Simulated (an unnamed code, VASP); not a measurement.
## Ta4H3: VASP beside the unnamed code

```
CELL_PARAMETERS angstrom
-2.73415 2.73415 2.73415
2.73415 -2.73415 2.73415
2.73415 2.73415 -2.73415
ATOMIC_POSITIONS crystal
Ta 0.40581 0.40581 0.40581
Ta 0.00000 0.00000 0.59419
Ta 0.00000 0.59419 0.00000
Ta 0.59419 0.00000 0.00000
H 0.00000 0.50000 0.50000
H 0.50000 0.00000 0.50000
H 0.50000 0.50000 0.00000
```

Alike in both runs: functional PBE; k mesh 4 × 4 × 4; occupations gaussian, width 0.2 eV; no spin polarisation.

The unnamed code relaxed the structure, and its values are those at the end. VASP's run is a single point on that final structure, the one shown.

|  | VASP | unnamed code |
| --- | --- | --- |
| version | VASP 6.6.1 | unnamed code |
| potentials or method | VASP PAW PBE potentials, release 64 (Ta_pv, H) | scalar-relativistic, plane waves, PAW |
| plane-wave cutoff (eV) | 500 | 420 |
| valence electrons in the cell | 47 | 55 |

|  | VASP | unnamed code | unnamed code less VASP |
| --- | --- | --- | --- |
| gap on the k mesh at the Fermi level (eV) | none | none | - |
| pressure (GPa) | 0.6 | 0.5 | -0.08 |
| rms of the force components (eV/Å) | 0.033 | 0.031 | -0.0017 |

A gap of «none» marks a metal or a gap that the smearing closes. VASP's potentials hold 47 valence electrons a cell and the unnamed code's 55, so a difference there can come from the potentials and not from the codes.

The k mesh is coarse, so the values compare programs but aren't converged. Spin-orbit coupling is off throughout.

Run times:

- unnamed code: 19 s of wall time on 1 thread of an Intel Xeon Platinum 8488C (Sapphire Rapids), started by `dft run input.yaml --threads 1 --pin off --max-ram 2560MiB --backend cpu --events-out ev --progress --plain --runs-dir out`.

Each time is that of a single run on a shared host, so it is rough. The unnamed code's time covers its whole relaxation, of 9 steps. The unnamed code was a development build. These times show the scale of the cost.
